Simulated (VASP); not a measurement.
# MnS (F-43m) in VASP: further runs

MnS is run at these levels: PBE, r2SCAN+D3(BJ); tasks: single point.

Everything below comes from runs of VASP 6.6.1. Logs are shortened: lines on timing, memory, paths and dates and some standing lists are left out, and cuts for length are marked.

## 1. The cell of the first run

Symmetry: F-43m, No. 216, cubic system. The conventional cell has a = 4.947 Å, b = 4.947 Å, c = 4.947 Å, α = 90.00°, β = 90.00°, γ = 90.00°. Mn (site symmetry -43m) has 4 S at 2.14 Å within 2.8 Å. S (site symmetry -43m) has 4 Mn at 2.14 Å within 2.8 Å.

## 2. Single point, PBE, collinear spin, ferromagnetic start

Contents of INCAR:

```
PREC = Accurate
ENCUT = 520
EDIFF = 1E-6
ISMEAR = -1
SIGMA = 0.05
LREAL = F
LASPH = T
NELM = 150
ALGO = Normal
ISIF = 2
LWAVE = F
LCHARG = F
ISPIN = 2
MAGMOM = 0.92 0
LORBIT = 11
LMAXMIX = 4
GGA = PE
NBANDS = 20
```

Contents of KPOINTS:

```
regular mesh
0
Gamma
  9 9 9
```

Contents of POSCAR:

```
MnS
1.0
    0.0000000000      2.4734634191      2.4734634191
    2.4734634191      0.0000000000      2.4734634191
    2.4734634191      2.4734634191      0.0000000000
Mn S
1 1
Direct
    0.0000000000      0.0000000000      0.0000000000
    0.7500000000      0.7500000000      0.7500000000
```

Potentials or basis: VASP PAW PBE potentials, release 64 (Mn_pv, S).

Started as:

```sh
$ cat potpaw_PBE.64/Mn_pv/POTCAR potpaw_PBE.64/S/POTCAR > POTCAR
$ mpirun -np 1 vasp_std > vasp.out
```

OUTCAR:

```text
PREC = Accurate
   ENCUT = 520
   EDIFF = 1E-6
   ISMEAR = -1
   LREAL = F
   LASPH = T
   NELM = 150
   ISIF = 2
   ISPIN = 2
   LORBIT = 11
   GGA = PE

 ion  position               nearest neighbor table
   1  0.000  0.000  0.000-   2 2.14   2 2.14   2 2.14   2 2.14
   2  0.750  0.750  0.750-   1 2.14   1 2.14   1 2.14   1 2.14

  LATTYP: Found a face centered cubic cell.
 ALAT       =     4.9469268382

  Lattice vectors:

 A1 = (   0.0000000000,   2.4734634191,   2.4734634191)
 A2 = (   2.4734634191,   0.0000000000,   2.4734634191)
 A3 = (   2.4734634191,   2.4734634191,   0.0000000000)

Analysis of symmetry for initial positions (statically):
=====================================================================
 Subroutine PRICEL returns:
 Original cell was already a primitive cell.

 Routine SETGRP: Setting up the symmetry group for a
 face centered cubic supercell.

 Subroutine GETGRP returns: Found 24 space group operations
 (whereof 24 operations were pure point group operations)
 out of a pool of 48 trial point group operations.

The static configuration has the point symmetry T_d .

Analysis of symmetry for dynamics (positions and initial velocities):
=====================================================================
 Subroutine PRICEL returns:
 Original cell was already a primitive cell.

 Routine SETGRP: Setting up the symmetry group for a
 face centered cubic supercell.

 Subroutine GETGRP returns: Found 24 space group operations
 (whereof 24 operations were pure point group operations)
 out of a pool of 48 trial point group operations.

The dynamic configuration has the point symmetry T_d .

Analysis of structural, dynamic, and magnetic symmetry:
=====================================================================
 Subroutine PRICEL returns:
 Original cell was already a primitive cell.

 Routine SETGRP: Setting up the symmetry group for a
 face centered cubic supercell.

 Subroutine GETGRP returns: Found 24 space group operations
 (whereof 24 operations were pure point group operations)
 out of a pool of 48 trial point group operations.

The overall configuration has the point symmetry T_d .

 Subroutine INISYM returns: Found 24 space group operations
 (whereof 24 operations are pure point group operations),
 and found     1 'primitive' translations

----------------------------------------------------------------------------------------

                                     Primitive cell

  volume of cell :      30.2654

  direct lattice vectors                    reciprocal lattice vectors
     0.000000000  2.473463419  2.473463419    -0.202145702  0.202145702  0.202145702
     2.473463419  0.000000000  2.473463419     0.202145702 -0.202145702  0.202145702
     2.473463419  2.473463419  0.000000000     0.202145702  0.202145702 -0.202145702

  length of vectors
     3.498005513  3.498005513  3.498005513     0.350126627  0.350126627  0.350126627

  position of ions in fractional coordinates (direct lattice)
     0.000000000  0.000000000  0.000000000
     0.750000000  0.750000000  0.750000000

  ion indices of the primitive-cell ions
   primitive index   ion index
                 1           1
                 2           2

----------------------------------------------------------------------------------------

 KPOINTS: regular mesh

Automatic generation of k-mesh.
 Grid dimensions read from file:
 generate k-points for:    9    9    9

 Generating k-lattice:

  Cartesian coordinates                     Fractional coordinates (reciprocal lattice)
    -0.022460634  0.022460634  0.022460634     0.111111111  0.000000000  0.000000000
     0.022460634 -0.022460634  0.022460634     0.000000000  0.111111111  0.000000000
     0.022460634  0.022460634 -0.022460634     0.000000000  0.000000000  0.111111111

  Length of vectors
     0.038902959  0.038902959  0.038902959

  Shift w.r.t. Gamma in fractional coordinates (k-lattice)
     0.000000000  0.000000000  0.000000000

 Subroutine IBZKPT returns following result:
 ===========================================

 Found     35 irreducible k-points:

 Following reciprocal coordinates:
            Coordinates               Weight
  0.000000  0.000000  0.000000      1.000000
  0.111111  0.000000  0.000000      8.000000
  0.222222  0.000000  0.000000      8.000000
  0.333333  0.000000  0.000000      8.000000
  0.444444  0.000000  0.000000      8.000000
  0.111111  0.111111  0.000000      6.000000
[... 16 lines left out ...]
 -0.333333  0.333333  0.000000     12.000000
  0.444444  0.444444  0.000000      6.000000
 [... further k-points ...]
   k-points           NKPTS =     35   k-points in BZ     NKDIM =     35   number of bands    NBANDS=     20
   number of dos      NEDOS =    301   number of ions     NIONS =      2
   total plane-waves  NPLWV =  21952
   dimension x,y,z NGX =    28 NGY =   28 NGZ =   28
   dimension x,y,z NGXF=    56 NGYF=   56 NGZF=   56
   ions per type =               1   1
   NGX,Y,Z   is equivalent  to a cutoff of  13.31, 13.31, 13.31 a.u.
   NGXF,Y,Z  is equivalent  to a cutoff of  26.61, 26.61, 26.61 a.u.
 SYSTEM =  unknown system
   PREC   = accura    normal or accurate (medium, high low for compatibility)
   ISTART =      0    job   : 0-new  1-cont  2-samecut
   ICHARG =      2    charge: 1-file 2-atom 10-const
   ISPIN  =      2    spin polarized calculation?
   LNONCOLLINEAR =      F non collinear calculations
   LSORBIT =      F    spin-orbit coupling
   LASPH  =      T    aspherical Exc in radial PAW
   ENCUT  =  520.0 eV  38.22 Ry    6.18 a.u.   6.50  6.50  6.50*2*pi/ulx,y,z
   NELM   =    150;   NELMIN=  2; NELMDL= -5     # of ELM steps
   EDIFF  = 0.1E-05   stopping-criterion for ELM
   LREAL  =      F    real-space projection
   EDIFFG = 0.1E-04   stopping-criterion for IOM
   NSW    =      0    number of steps for IOM
   IBRION =     -1    ionic relax: 0-MD 1-quasi-New 2-CG
   NFREE  =      0    steps in history (QN), initial steepest desc. (CG)
   ISIF   =      2    stress and relaxation
   ISYM   =      2    0-nonsym 1-usesym 2-fastsym
   POTIM  = 0.5000    time-step for ionic-motion
   TEBEG  =    0.0;   TEEND  =   0.0 temperature during run
   PSTRESS=    0.0 pullay stress
   NELECT =      19.0000    total number of electrons
   NUPDOWN=      -1.0000    fix difference up-down
   EMIN   =  10.00;   EMAX   =-10.00  energy-range for DOS
   EFERMI =   0.00;   METHOD = LEGACY
   ISMEAR =    -1;   SIGMA  =   0.05  broadening in eV -4-tet -1-fermi 0-gaus
   EFERMI_NEDOS =   21; number of points for ismear=-14 and -15
   IALGO  =     38    algorithm
   IMIX   =      4    mixing-type and parameters
     AMIX     =   0.40;   BMIX     =  1.00
     AMIX_MAG =   1.60;   BMIX_MAG =  1.00
  volume/ion in A,a.u.               =      15.13       102.12
  Fermi-wavevector in a.u.,A,eV,Ry     =   1.401771  2.648964 26.734947  1.964963
  Thomas-Fermi vector in A             =   2.524600
   LORBIT       =     11    0 simple, 1 ext, 2 COOP (PROOUT), +10 PAW based schemes
   GGA     = PE    functional components
   LHFCALC =     F    Hartree Fock is set to
   AEXX    =    0.0000 exact exchange contribution
   IVDW    =     0    specifies the selected vdW correction
   LEPSILON=     F    determine dielectric tensor
   LRPA    =     F    only Hartree local field effects (RPA)
 spin polarized calculation
  energy-cutoff  :      520.00
  volume of cell :       30.27
 maximum number of plane-waves:       869
 NGX is ok and might be reduce to    28

 number of electron      18.9999987 magnetization       0.2180710

 Free energy of the ion-electron system (eV)
  ---------------------------------------------------
  ext. energy  EPLUGINS =         0.00000000
  ---------------------------------------------------
  free energy    TOTEN  =       -13.67736283 eV

  energy without entropy =      -13.65750506  energy(sigma->0) =      -13.66743395

 E-fermi :   7.4405     XC(G=0): -11.2401

 val. band max:        7.4401372692   @ k =  -0.3333   0.3333   0.0000
 cond. band min:       7.4580061821   @ k =   0.4444   0.4444   0.0000
 fundamental gap:      0.0178689129
 Fermi energy:         7.4404751464

 spin component 1

 k-point     1 :       0.0000    0.0000    0.0000
  band No.  band energies     occupation
      1     -40.3712      1.00000
      2     -40.3712      1.00000
      3     -40.3712      1.00000
      4      -7.8740      1.00000
      5       2.7119      1.00000
      6       2.7119      1.00000
[... 12 lines left out ...]
     19      23.1641      0.00000
     20      23.6616      0.00000

 k-point     2 :       0.1111    0.0000    0.0000
  band No.  band energies     occupation
      1     -40.3742      1.00000
      2     -40.3716      1.00000
      3     -40.3716      1.00000
      4      -7.7456      1.00000
      5       2.4655      1.00000
      6       2.7548      1.00000
[... 498 lines left out ...]
 k-point    24 :       0.4444    0.4444    0.0000
  band No.  band energies     occupation
      1     -40.3959      1.00000
      2     -40.3805      1.00000
      3     -40.3805      1.00000
      4      -6.2249      1.00000
      5       0.7560      1.00000
      6       3.3370      1.00000
[... 12 lines left out ...]
     19      24.5944      0.00000
     20      24.5944      0.00000

 [... further k-points ...]

 spin component 2

 k-point     1 :       0.0000    0.0000    0.0000
  band No.  band energies     occupation
      1     -40.1640      1.00000
      2     -40.1640      1.00000
      3     -40.1640      1.00000
      4      -7.8665      1.00000
      5       2.7583      1.00000
      6       2.7583      1.00000
[... 12 lines left out ...]
     19      23.1613      0.00000
     20      23.6911      0.00000

 k-point     2 :       0.1111    0.0000    0.0000
  band No.  band energies     occupation
      1     -40.1671      1.00000
      2     -40.1645      1.00000
      3     -40.1645      1.00000
      4      -7.7384      1.00000
      5       2.5080      1.00000
      6       2.8014      1.00000
[... 498 lines left out ...]
 k-point    24 :       0.4444    0.4444    0.0000
  band No.  band energies     occupation
      1     -40.1891      1.00000
      2     -40.1735      1.00000
      3     -40.1735      1.00000
      4      -6.2218      1.00000
      5       0.7960      1.00000
      6       3.3636      1.00000
[... 12 lines left out ...]
     19      24.6209      0.00000
     20      24.6209      0.00000

 [... further k-points ...]
[... 5 lines left out ...]
  --------------------------------------------------------------------------------------
  -------------------------------------------------------------------------------------
  Total        0.5714651      0.5714651      0.5714651     -0.0000000     -0.0000000      0.0000000
  in kB       30.2519809     30.2519809     30.2519809     -0.0000000     -0.0000000      0.0000000
  external PRESSURE =      30.2519809 kB  Pullay stress =       0.0000000 kB

 VOLUME and BASIS-vectors are now :
 -----------------------------------------------------------------------------
  energy-cutoff  :      520.00
  volume of cell :       30.27
      direct lattice vectors                 reciprocal lattice vectors
     0.000000000  2.473463419  2.473463419    -0.202145702  0.202145702  0.202145702
     2.473463419  0.000000000  2.473463419     0.202145702 -0.202145702  0.202145702
     2.473463419  2.473463419  0.000000000     0.202145702  0.202145702 -0.202145702

 POSITION                                       TOTAL-FORCE (eV/Angst)
 -----------------------------------------------------------------------------------
      0.00000      0.00000      0.00000         0.000000      0.000000      0.000000
      3.71020      3.71020      3.71020        -0.000000     -0.000000     -0.000000
 -----------------------------------------------------------------------------------
    total drift:                               -0.000000     -0.000000     -0.000001

  FREE ENERGIE OF THE ION-ELECTRON SYSTEM (eV)
  ---------------------------------------------------
  free  energy   TOTEN  =       -13.6773628318 eV

  energy  without entropy=      -13.6575050606  energy(sigma->0) =      -13.66743395

 total charge

# of ion       s       p       d       tot
------------------------------------------
    1        0.353   6.313   5.366  12.031
    2        1.322   2.427   0.000   3.748
--------------------------------------------------
tot          1.675   8.739   5.366  15.780

 magnetization (x)

# of ion       s       p       d       tot
------------------------------------------
    1        0.007   0.004   0.200   0.210
    2       -0.001  -0.004   0.000  -0.005
--------------------------------------------------
tot          0.006  -0.000   0.200   0.205
```

Wall time 32 s (1 thread of Intel Xeon Platinum 8488C (Sapphire Rapids), shared host); peak memory 0.18 GiB.

Results:

- Free energy: -13.6774 eV
- Pressure: 3.0 GPa
- Net moment: 0.22 μB per cell
- Site moments: Mn +0.21; S -0.01 μB
- Valence electrons inside the program's atomic spheres: Mn 12.03; S 3.75

Caveat: the cell stands under pressure; semilocal functionals often make such compounds metallic where correlation or magnetic order opens a gap, which also shifts bond lengths.

[end of part 1 of 2]
